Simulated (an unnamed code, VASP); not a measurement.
Two plane-wave programs on InSb

```xyz
2
Lattice="0.0000 3.2795 3.2795 3.2795 0.0000 3.2795 3.2795 3.2795 0.0000" Properties=species:S:1:pos:R:3 pbc="T T T"
In    0.0000    0.0000    0.0000
Sb    1.6398    1.6398    1.6398
```

Alike in both runs: task single point; functional HSE06; k mesh 4 × 4 × 4; occupations fermi-dirac, width 0.02 eV; no spin polarisation.

```csv
,VASP,unnamed code
version,VASP 6.6.1,unnamed code
potentials or method,"VASP PAW PBE potentials, release 64 (In_d, Sb)","plane waves, PAW"
plane-wave cutoff (eV),520,420
valence electrons in the cell,18,28
```

The unnamed code gave:

- pressure (GPa): -0.1

Problem. Estimate VASP's values.

Solution. Pressure (GPa): -0.6.

VASP's potentials hold 18 valence electrons a cell and the unnamed code's 28, so a difference there can come from the potentials and not from the codes. The unnamed code's warnings: stress exchange threshold loose, stress scf threshold loose.

Neither program's run includes spin-orbit coupling.

How long it took:

- unnamed code: 59 s of wall time on 2 threads of an Arm Neoverse N1, started by `dft run input.yaml --threads 2 --pin off --max-ram 2211MiB --backend cpu --events-out ev --progress --plain --runs-dir out`.

Each run was timed once on a shared host, so it is rough. A run may also have computed things that aren't shown. The unnamed code was a development build.
